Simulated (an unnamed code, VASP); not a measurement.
## Two plane-wave programs on SnTe

File INCAR:

```
ALGO = Normal ; EDIFF = 1E-6
ENCUT = 500 ; GGA = PE
GGA_COMPAT = F ; ISIF = 2
ISMEAR = -1 ; LASPH = T
LCHARG = F ; LREAL = F
LWAVE = F ; NBANDS = 17
NELM = 120 ; PREC = Accurate
SIGMA = 0.02
```

File KPOINTS:

```
k-points
0
Gamma
  8 8 8
```

POSCAR

```
SnTe
1.0
    0.0000000000      3.6111460000      3.6111460000
    3.6111460000      0.0000000000      3.6111460000
    3.6111460000      3.6111460000      0.0000000000
Te Sn
1 1
Direct
    0.2486153980      0.2486153980      0.2513846020
    0.0000000000      0.0000000000      0.0000000000
```

Input for the unnamed code:

```yaml
crystal:
  lattice:
    - [0.0, 3.611146, 3.611146]
    - [3.611146, 0.0, 3.611146]
    - [3.611146, 3.611146, 0.0]
  atoms:
    - { symbol: Te, position: [0.248615398, 0.248615398, 0.251384602] }
    - { symbol: Sn, position: [0.0, 0.0, 0.0] }
hamiltonian:
  xc: pbe
kpoints:
  mp_grid: { grid: [8, 8, 8] }
scf:
  occupations: { method: fermi_dirac, width: 0.02 }
  convergence: { dr2_threshold: 1.0e-11 }
basis:
  ecutwfc: 600
output:
  forces: true
```

Alike in both runs: task single point; functional PBE; k mesh 8 × 8 × 8; occupations fermi-dirac, width 0.02 eV; no spin polarisation.

|  | VASP | unnamed code |
| --- | --- | --- |
| version | VASP 6.6.1 | unnamed code |
| potentials or method | VASP PAW PBE potentials, release 64 (Te, Sn_d) | scalar-relativistic, plane waves, PAW |
| plane-wave cutoff (eV) | 500 | 600 |
| valence electrons in the cell | 20 | 30 |

|  | VASP | unnamed code | unnamed code less VASP |
| --- | --- | --- | --- |
| rms of the force components (eV/Å) | 0.014 | 0.014 | -0.0001 |

Atom by atom the forces differ by 0.000 eV/Å (rms over components). VASP's potentials hold 20 valence electrons a cell and the unnamed code's 30, so a difference there can come from the potentials and not from the codes.

Neither program's run includes spin-orbit coupling.

Cost of the runs:

|  | unnamed code | VASP |
| --- | --- | --- |
| wall time | 22 s | not given |
| run on | 2 threads | 1 core |
| processor | Arm Neoverse N1 | Intel Xeon 8259CL |
| launch command | `dft run input.yaml --threads 2 --pin off --max-ram 4096MiB --backend cpu --events-out ev --progress --plain --runs-dir out` | `mpirun -np 1 vasp_std > vasp.out` |

Each time is that of a single run on a host shared with other jobs, which can slow it. A run may also have computed things that aren't shown. The unnamed code was a development build. These times show the scale of the cost.
